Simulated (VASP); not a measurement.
# InSb (R3m) in VASP: notebook

Aim: see how the results for InSb move with the level of theory and the settings. Levels: HSE06, r2SCAN. Tasks: single point.

Everything below comes from runs of VASP 6.6.1. Logs are shortened: lines on timing, memory, paths and dates and some standing lists are left out, and cuts for length are marked.

## (1) The cell of the first run

It takes space group R3m (No. 160, trigonal). Conventional cell: a = 4.452 Å, b = 4.452 Å, c = 11.630 Å, α = 90.00°, β = 90.00°, γ = 120.00°. Within 3.7 Å of In (site symmetry 3m) lie 4 Sb at 2.78 to 2.82 Å. Sb (site symmetry 3m) has 4 In at 2.78 to 2.82 Å within 3.7 Å.

## (2) Single point, HSE06 (epitaxial 111 strain -4.0%)

File POSCAR:

```
InSb
1.0
    0.1392282901      3.2875607869      3.2875607869
    3.2875607869      0.1392282901      3.2875607869
    3.2875607869      3.2875607869      0.1392282901
In Sb
1 1
Direct
    0.0035893820      0.0035893820      0.0035893820
    0.2464106180      0.2464106180      0.2464106180
```

File INCAR.step1:

```
PREC = Accurate
ENCUT = 400
EDIFF = 1E-5
ISMEAR = -1
SIGMA = 0.02
LREAL = F
LASPH = T
NELM = 120
ALGO = Normal
ISIF = 2
LWAVE = T
LCHARG = F
NBANDS = 21
GGA = PE
GGA_COMPAT = F
```

File INCAR.step2:

```
PREC = Accurate
ENCUT = 400
EDIFF = 1E-6
ISMEAR = -1
SIGMA = 0.02
LREAL = F
LASPH = T
NELM = 120
ALGO = Normal
ISIF = 2
LWAVE = F
LCHARG = F
GGA = PE
LHFCALC = T
HFSCREEN = 0.2079
PRECFOCK = Normal
NBANDS = 21
ISTART = 1
GGA_COMPAT = F
```

File KPOINTS:

```
Automatic mesh
0
Gamma
  4 4 4
```

Potentials or basis: VASP PAW PBE potentials, release 64 (In_d, Sb_d_GW).

Started as:

```sh
$ cat potpaw_PBE.64/In_d/POTCAR potpaw_PBE.64/Sb_d_GW/POTCAR > POTCAR
$ cp INCAR.step1 INCAR
$ mpirun -np 1 vasp_std > vasp.out
$ cp INCAR.step2 INCAR
$ mpirun -np 1 vasp_std > vasp.out
```

OUTCAR:

```text
PREC = Accurate
   ENCUT = 400
   EDIFF = 1E-6
   ISMEAR = -1
   LREAL = F
   LASPH = T
   NELM = 120
   ISIF = 2
   GGA = PE
   LHFCALC = T
   HFSCREEN = 0.2079
   PRECFOCK = Normal
   ISTART = 1

 ion  position               nearest neighbor table
   1  0.004  0.004  0.004-   2 2.78   2 2.78   2 2.78   2 2.82
   2  0.246  0.246  0.246-   1 2.78   1 2.78   1 2.78   1 2.82

  LATTYP: Found a trigonal (rhomboedric) cell.
 ALAT       =     4.6513972494
 COS(alpha) =     0.5418641042

  Lattice vectors:

 A1 = (   0.1392282901,   3.2875607869,   3.2875607869)
 A2 = (   3.2875607869,   0.1392282901,   3.2875607869)
 A3 = (   3.2875607869,   3.2875607869,   0.1392282901)

Analysis of symmetry for initial positions (statically):
=====================================================================
 Subroutine PRICEL returns:
 Original cell was already a primitive cell.

 Routine SETGRP: Setting up the symmetry group for a
 trigonal (rhombohedral) supercell.

 Subroutine GETGRP returns: Found  6 space group operations
 (whereof  6 operations were pure point group operations)
 out of a pool of 12 trial point group operations.

The static configuration has the point symmetry C_3v.

Analysis of symmetry for dynamics (positions and initial velocities):
=====================================================================
 Subroutine PRICEL returns:
 Original cell was already a primitive cell.

 Routine SETGRP: Setting up the symmetry group for a
 trigonal (rhombohedral) supercell.

 Subroutine GETGRP returns: Found  6 space group operations
 (whereof  6 operations were pure point group operations)
 out of a pool of 12 trial point group operations.

The dynamic configuration has the point symmetry C_3v.

 Subroutine INISYM returns: Found  6 space group operations
 (whereof  6 operations are pure point group operations),
 and found     1 'primitive' translations

----------------------------------------------------------------------------------------

                                     Primitive cell

  volume of cell :      66.5526

  direct lattice vectors                    reciprocal lattice vectors
     0.139228290  3.287560787  3.287560787    -0.162107390  0.155521069  0.155521069
     3.287560787  0.139228290  3.287560787     0.155521069 -0.162107390  0.155521069
     3.287560787  3.287560787  0.139228290     0.155521069  0.155521069 -0.162107390

  length of vectors
     4.651397249  4.651397249  4.651397249     0.273225935  0.273225935  0.273225935

  position of ions in fractional coordinates (direct lattice)
     0.003589382  0.003589382  0.003589382
     0.246410618  0.246410618  0.246410618

  ion indices of the primitive-cell ions
   primitive index   ion index
                 1           1
                 2           2

----------------------------------------------------------------------------------------

 KPOINTS: Automatic mesh

Automatic generation of k-mesh.
 Grid dimensions read from file:
 generate k-points for:    4    4    4

 Generating k-lattice:

  Cartesian coordinates                     Fractional coordinates (reciprocal lattice)
    -0.040526848  0.038880267  0.038880267     0.250000000  0.000000000  0.000000000
     0.038880267 -0.040526848  0.038880267     0.000000000  0.250000000  0.000000000
     0.038880267  0.038880267 -0.040526848     0.000000000  0.000000000  0.250000000

  Length of vectors
     0.068306484  0.068306484  0.068306484

  Shift w.r.t. Gamma in fractional coordinates (k-lattice)
     0.000000000  0.000000000  0.000000000

 Subroutine IBZKPT returns following result:
 ===========================================

 Found     13 irreducible k-points:

 Following reciprocal coordinates:
            Coordinates               Weight
  0.000000  0.000000  0.000000      1.000000
  0.250000  0.000000 -0.000000      6.000000
  0.500000  0.000000 -0.000000      3.000000
  0.250000  0.250000 -0.000000      6.000000
  0.500000  0.250000 -0.000000     12.000000
 -0.250000  0.250000  0.000000      6.000000
  0.500000  0.500000 -0.000000      3.000000
  0.250000  0.250000  0.250000      2.000000
  0.500000  0.250000  0.250000      6.000000
 -0.250000  0.250000  0.250000      6.000000
  0.500000  0.500000  0.250000      6.000000
 -0.250000  0.500000  0.250000      6.000000
  0.500000  0.500000  0.500000      1.000000
   k-points           NKPTS =     13   k-points in BZ     NKDIM =     64   number of bands    NBANDS=     21
   number of dos      NEDOS =    301   number of ions     NIONS =      2
   total plane-waves  NPLWV =  27000
   dimension x,y,z NGX =    30 NGY =   30 NGZ =   30
   dimension x,y,z NGXF=    60 NGYF=   60 NGZF=   60
   ions per type =               1   1
   NGX,Y,Z   is equivalent  to a cutoff of  10.72, 10.72, 10.72 a.u.
   NGXF,Y,Z  is equivalent  to a cutoff of  21.44, 21.44, 21.44 a.u.
 SYSTEM =  unknown system
   PREC   = accura    normal or accurate (medium, high low for compatibility)
   ISTART =      1    job   : 0-new  1-cont  2-samecut
   ICHARG =      0    charge: 1-file 2-atom 10-const
   ISPIN  =      1    spin polarized calculation?
   LNONCOLLINEAR =      F non collinear calculations
   LSORBIT =      F    spin-orbit coupling
   LASPH  =      T    aspherical Exc in radial PAW
   ENCUT  =  400.0 eV  29.40 Ry    5.42 a.u.   7.59  7.59  7.59*2*pi/ulx,y,z
   NELM   =    120;   NELMIN=  2; NELMDL=  0     # of ELM steps
   EDIFF  = 0.1E-05   stopping-criterion for ELM
   LREAL  =      F    real-space projection
   EDIFFG = 0.1E-04   stopping-criterion for IOM
   NSW    =      0    number of steps for IOM
   IBRION =     -1    ionic relax: 0-MD 1-quasi-New 2-CG
   NFREE  =      0    steps in history (QN), initial steepest desc. (CG)
   ISIF   =      2    stress and relaxation
   ISYM   =      3    0-nonsym 1-usesym 2-fastsym
   POTIM  = 0.5000    time-step for ionic-motion
   TEBEG  =    0.0;   TEEND  =   0.0 temperature during run
   PSTRESS=    0.0 pullay stress
   NELECT =      28.0000    total number of electrons
   NUPDOWN=      -1.0000    fix difference up-down
   EMIN   =  10.00;   EMAX   =-10.00  energy-range for DOS
   EFERMI =   0.00;   METHOD = LEGACY
   ISMEAR =    -1;   SIGMA  =   0.02  broadening in eV -4-tet -1-fermi 0-gaus
   EFERMI_NEDOS =   21; number of points for ismear=-14 and -15
   IALGO  =     38    algorithm
   IMIX   =      1    mixing-type and parameters
     AMIX     =   0.40;   BMIX     =  1.00
     AMIX_MAG =   1.60;   BMIX_MAG =  1.00
  volume/ion in A,a.u.               =      33.28       224.56
  Fermi-wavevector in a.u.,A,eV,Ry     =   1.226702  2.318131 20.474022  1.504798
  Thomas-Fermi vector in A             =   2.361693
   LORBIT       =      0    0 simple, 1 ext, 2 COOP (PROOUT), +10 PAW based schemes
   GGA     = PE    functional components
   LHFCALC =     T    Hartree Fock is set to
   PRECFOCK=normal    Normal, Fast or Accurate (Low or Medium for compatibility)
   ENCUT4O =  -1.0   cutoff for four orbital integrals eV
   NKREDX  =     1    reduce k-point grid by
   NKREDY  =     1    reduce k-point grid by
   NKREDZ  =     1    reduce k-point grid by
   AEXX    =    0.2500 exact exchange contribution
   HFSCREEN=    0.2079 screening length (either q_TF or 0.3 A-1)
   HFSCREENC=   0.2079 screening length for correlation (either q_TF or 0.3 A-1)
   ENCUTFOCK=  -1.0 apply spherical cutoff to Coloumb kernel
   IVDW    =     0    specifies the selected vdW correction
   LEPSILON=     F    determine dielectric tensor
   LRPA    =     F    only Hartree local field effects (RPA)
 non-spin polarized calculation
  energy-cutoff  :      400.00
  volume of cell :       66.55
 maximum number of plane-waves:      1230
  NGX = 24; NGY = 24; NGZ = 24

 number of electron      27.9999989 magnetization

 Free energy of the ion-electron system (eV)
  ---------------------------------------------------
  ext. energy  EPLUGINS =         0.00000000
  ---------------------------------------------------
  free energy    TOTEN  =        -8.07224719 eV

  energy without entropy =       -8.07224519  energy(sigma->0) =       -8.07224619

 E-fermi :   4.5091     XC(G=0):  -7.4557

 val. band max:        4.3202348564   @ k =   0.0000   0.0000   0.0000
 cond. band min:       4.6840720123   @ k =   0.0000   0.0000   0.0000
 fundamental gap:      0.3638371558
 Fermi energy:         4.5090856884

 k-point     1 :       0.0000    0.0000    0.0000
  band No.  band energies     occupation
      1     -26.6357      2.00000
      2     -26.6276      2.00000
      3     -26.6276      2.00000
      4     -26.6030      2.00000
      5     -26.6030      2.00000
      6     -12.3339      2.00000
[... 13 lines left out ...]
     20      13.4234      0.00000
     21      13.4235      0.00000

 k-point     2 :       0.2500    0.0000   -0.0000
  band No.  band energies     occupation
      1     -26.6349      2.00000
      2     -26.6275      2.00000
      3     -26.6273      2.00000
      4     -26.6028      2.00000
      5     -26.6018      2.00000
      6     -12.3608      2.00000
[... 13 lines left out ...]
     20      12.0313      0.00000
     21      12.5574      0.00000

 k-point     3 :       0.5000    0.0000   -0.0000
  band No.  band energies     occupation
      1     -26.6343      2.00000
      2     -26.6274      2.00000
      3     -26.6270      2.00000
      4     -26.6026      2.00000
      5     -26.6006      2.00000
      6     -12.3871      2.00000
[... 13 lines left out ...]
     20      13.9615      0.00000
     21      15.0545      0.00000
[... 193 lines left out ...]
 k-point    12 :      -0.2500    0.5000    0.2500
  band No.  band energies     occupation
      1     -26.6344      2.00000
      2     -26.6275      2.00000
      3     -26.6261      2.00000
      4     -26.6024      2.00000
      5     -26.6008      2.00000
      6     -12.4029      2.00000
[... 13 lines left out ...]
     20      14.9235      0.00000
     21      15.8369      0.00000

 k-point    13 :       0.5000    0.5000    0.5000
  band No.  band energies     occupation
      1     -26.6357      2.00000
      2     -26.6267      2.00000
      3     -26.6267      2.00000
      4     -26.6029      2.00000
      5     -26.6029      2.00000
      6     -12.3601      2.00000
[... 13 lines left out ...]
     20      14.2100      0.00000
     21      14.2100      0.00000

------------------------ aborting loop because EDIFF is reached ----------------------------------------

  FORCE on cell =-STRESS in cart. coord.  units (eV):
  Direction    XX          YY          ZZ          XY          YZ          ZX
  --------------------------------------------------------------------------------------
  -------------------------------------------------------------------------------------
  Total        1.0781609      1.0781609      1.0781609     -0.5915167     -0.5915167     -0.5915167
  in kB       25.9554760     25.9554760     25.9554760    -14.2400814    -14.2400814    -14.2400814
  external PRESSURE =      25.9554760 kB  Pullay stress =       0.0000000 kB

 VOLUME and BASIS-vectors are now :
 -----------------------------------------------------------------------------
  energy-cutoff  :      400.00
  volume of cell :       66.55
      direct lattice vectors                 reciprocal lattice vectors
     0.139228290  3.287560787  3.287560787    -0.162107390  0.155521069  0.155521069
     3.287560787  0.139228290  3.287560787     0.155521069 -0.162107390  0.155521069
     3.287560787  3.287560787  0.139228290     0.155521069  0.155521069 -0.162107390

 POSITION                                       TOTAL-FORCE (eV/Angst)
 -----------------------------------------------------------------------------------
      0.02410      0.02410      0.02410        -0.024059     -0.024059     -0.024059
      1.65449      1.65449      1.65449         0.024059      0.024059      0.024059
 -----------------------------------------------------------------------------------
    total drift:                                0.000118      0.000132      0.000112

  FREE ENERGIE OF THE ION-ELECTRON SYSTEM (eV)
  ---------------------------------------------------
  free  energy   TOTEN  =        -8.0722471917 eV

  energy  without entropy=       -8.0722451909  energy(sigma->0) =       -8.07224619
```

Run time: 17 min. Hardware: 1 thread of Intel Xeon Platinum 8488C (Sapphire Rapids), shared host; peak memory 0.3 GiB.

What came out:

- Free energy: -8.0722 eV
- Pressure: 2.6 GPa
- Largest force: 0.042 eV/Å
- Band gap on the k mesh: 0.36 eV

Forces on the atoms (eV/Å):
```
In  -0.024 -0.024 -0.024
Sb   0.024  0.024  0.024
```

Caveat: the k points lie up to 0.43 Å⁻¹ apart; the cell differs from its parent crystal (epitaxial 111 strain -4.0%); the PAW data sets were made with another functional, which shifts forces and pressure a little; spin-orbit coupling is left out, which moves the levels of the heavy elements. A k mesh can miss the band edges.

## (3) Single point, r2SCAN, non-collinear spin, zero start, spin-orbit coupling (epitaxial 111 strain -4.0%)

POSCAR is that of step 2.

File INCAR.step1:

```
PREC = Accurate
ENCUT = 520
ISMEAR = -1
SIGMA = 0.02
LREAL = F
LASPH = T
NELM = 150
MAGMOM = 0 0 0 0 0 0
LSORBIT = T
GGA_COMPAT = F
NBANDS = 30
GGA = PE
ALGO = Normal
EDIFF = 1E-4
LWAVE = T
LCHARG = F
```

File INCAR.step2:

```
PREC = Accurate
ENCUT = 520
EDIFF = 1E-7
ISMEAR = -1
SIGMA = 0.02
LREAL = F
LASPH = T
NELM = 150
ALGO = Normal
ISIF = 2
LWAVE = F
LCHARG = F
MAGMOM = 0 0 0 0 0 0
LORBIT = 11
LSORBIT = T
GGA_COMPAT = F
LORBMOM = T
METAGGA = R2SCAN
LMIXTAU = T
NBANDS = 30
ISTART = 1
```

File KPOINTS:

```
regular mesh
0
Gamma
  6 6 6
```

Potentials or basis: VASP PAW PBE potentials, release 64 (In_d, Sb).

Started as:

```sh
$ cat potpaw_PBE.64/In_d/POTCAR potpaw_PBE.64/Sb/POTCAR > POTCAR
$ cp INCAR.step1 INCAR
$ mpirun -np 1 vasp_ncl > vasp.out
$ cp INCAR.step2 INCAR
$ mpirun -np 1 vasp_ncl > vasp.out
```

It took 22 min on 1 thread of Intel Xeon 8259CL, shared host; peak memory 0.56 GiB.

Results (log left out):

```yaml
Free_energy: -48.7740 eV
Pressure: 2.9 GPa
Largest_force: 0.013 eV/Å
Net_moment: 0.00 μB per cell
Valence_electrons_inside_the_program's_atomic_spheres: In 11.50; Sb 2.51
```

Forces on the atoms (eV/Å):
```
In   0.007  0.007  0.007
Sb  -0.007 -0.007 -0.007
```

Stress tensor (GPa, compression positive):
```
 2.91 -1.35 -1.35
-1.35  2.91 -1.35
-1.35 -1.35  2.91
```

Moments on the atoms (μB; x, y, z):
```
In  0.00 0.00 0.00
Sb  0.00 0.00 0.00
```

Caveat: the cell differs from its parent crystal (epitaxial 111 strain -4.0%); the PAW data sets were made with another functional, which shifts forces and pressure a little.
